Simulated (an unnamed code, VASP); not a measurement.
# One calculation of ZnSi2N2, two programs

```
Zn Si N
1.0
     2.86950    0.00000    0.00000
    -1.43475    2.48506    0.00000
     0.00000    0.00000    9.39596
Zn Si N
1 2 2
Direct
  0.00000 0.00000 0.00000
  0.33333 0.66667 0.75531
  0.66667 0.33333 0.24469
  0.33333 0.66667 0.30922
  0.66667 0.33333 0.69078
```

Change from the starting cell: species swapped into the YbMn2Sb2 type (P-3m1, No. 164).

Alike in both runs: task relaxation of cell and atoms; functional PBE; k mesh 18 × 18 × 4; occupations gaussian, width 0.1 eV; no spin polarisation.

```csv
,VASP,unnamed code
version,VASP 6.6.1,unnamed code
potentials or method,"VASP PAW PBE potentials, release 64 (Zn, Si, N)","scalar-relativistic, plane waves, PAW"
plane-wave cutoff (eV),600,420
valence electrons in the cell,30,30
```

```csv
,VASP,unnamed code,unnamed code less VASP
"gap on the k mesh at the Fermi level, each at its own relaxed structure (eV)",none,none,-
relaxed volume (Å³/atom),13.52,13.92,+0.397
relaxed length of the cell vector where the two differ most in proportion (Å),9.538,9.819,+0.2815
```

A gap of «none» marks a metal or a gap that the smearing closes.

Run times:

- unnamed code: 208 s of wall time on 1 thread of an Intel Xeon at 2.7 GHz, started by `dft run input.yaml --threads 1 --pin off --max-ram 2560MiB --backend cpu --events-out ev --progress --plain --runs-dir out`.

Each time is that of a single run on a host shared with other jobs, which can slow it. The unnamed code's time covers its whole relaxation, of 14 steps. The unnamed code was a development build. These times show the scale of the cost.
